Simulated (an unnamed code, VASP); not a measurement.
One calculation of Ga3Ir2, two programs

```xyz
5
Lattice="4.1130 0.0000 0.0000 -2.0565 3.5619 0.0000 0.0000 0.0000 5.4682" Properties=species:S:1:pos:R:3 pbc="T T T"
Ga    0.0000    0.0000    3.7248
Ga    0.0000    0.0000    1.7434
Ga    0.0000    0.0000    0.0000
Ir    0.0000    2.3746    2.7341
Ir    2.0565    1.1873    2.7341
```

Alike in both runs: task relaxation of cell and atoms; functional PBE; k mesh 6 × 6 × 4; occupations gaussian, width 0.1 eV; no spin polarisation.

```csv
,VASP,unnamed code
version,VASP 6.6.1,unnamed code
potentials or method,"VASP PAW PBE potentials, release 64 (Ga_d, Ir), cutoff 600 eV","scalar-relativistic, plane waves, PAW"
valence electrons in the cell,57,73
```

|  | VASP | unnamed code | unnamed code less VASP |
| --- | --- | --- | --- |
| gap on the k mesh at the Fermi level, each at its own relaxed structure (eV) | none | none | - |
| relaxed volume (Å³/atom) | 23.81 | 23.86 | +0.049 |
| relaxed length of the cell vector where the two differ most in proportion (Å) | 7.596 | 7.608 | +0.0116 |

A gap of «none» marks a metal or a gap that the smearing closes. VASP's potentials hold 57 valence electrons a cell and the unnamed code's 73, so a difference there can come from the potentials and not from the codes.

Neither program's run includes spin-orbit coupling. Noted on VASP's run: the volume moved by over 15 %.

How long it took:

|  | VASP | unnamed code |
| --- | --- | --- |
| wall time | not given | 144 s |
| run on | 1 core | 1 thread |
| processor | Intel Xeon Platinum 8488C (Sapphire Rapids) | Intel Xeon at 2.5 GHz (Skylake/Cascade Lake) |
| launch command | `mpirun -np 1 vasp_std > vasp.out` | `dft run input.yaml --threads 1 --pin off --max-ram 2560MiB --backend cpu --events-out ev --progress --plain --runs-dir out` |

Each time is that of a single run on a shared host, so it is rough. The unnamed code's time covers its whole relaxation, of 13 steps. The unnamed code was a development build.
